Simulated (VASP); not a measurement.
Runs of VASP 6.6.1 on Au. The structure is that of space group Im-3m (No. 229), or close to it. The cells are those of the table. This isn't the form of Au at room conditions, which is fcc.

```tsv
task	cell	gap on the mesh (eV)	pressure (GPa)
relaxation of cell and atoms	relaxed to 15 GPa from a = 2.797 Å, angles 70.5, 109.5, 70.5°, 1 atom	none	14.9
single point	a = 2.727 Å, angles 70.5, 109.5, 70.5°, 1 atom	none	(a)
single point	a = 2.687 Å, angles 70.5, 109.5, 70.5°, 1 atom	none	44.5
relaxation of cell and atoms	relaxed to 30 GPa from a = 2.797 Å, angles 70.5, 109.5, 70.5°, 1 atom	none	30.0
single point	a = 2.860 Å, angles 70.5, 109.5, 70.5°, 1 atom	none	-0.2
```

Alike in all rows: level PBE; potentials or basis VASP PAW PBE potentials, release 64 (Au); no spin polarisation; k mesh 20 × 20 × 20; cutoff (eV) 500; smearing gaussian 0.1 eV.

Question: Fill in the values left out.

Answer: (a) 29.6.

Caveats: spin-orbit coupling is left out, which moves the levels of the heavy elements; the cell is relaxed towards a set pressure, so the run minimises the enthalpy, not the energy (at least some runs); the cell stands under pressure (at least some runs).

A k mesh can miss the band edges, and the runs leave out spin-orbit coupling on Au.

A gap of «none» marks levels without a gap at the run's occupations.

Wall-clock times: PBE single point (3 runs), 22 to 35 s each; PBE cell relaxation (2 runs), 45 s to 3.3 min each. They ran on one MPI rank of Intel Xeon (Emerald Rapids) or Intel Xeon 8481C. Launch command: `mpirun -np 1 vasp_std > vasp.out`. The times give a sense of scale, and aren't a controlled comparison. The hosts were shared with other jobs, which can slow a run.
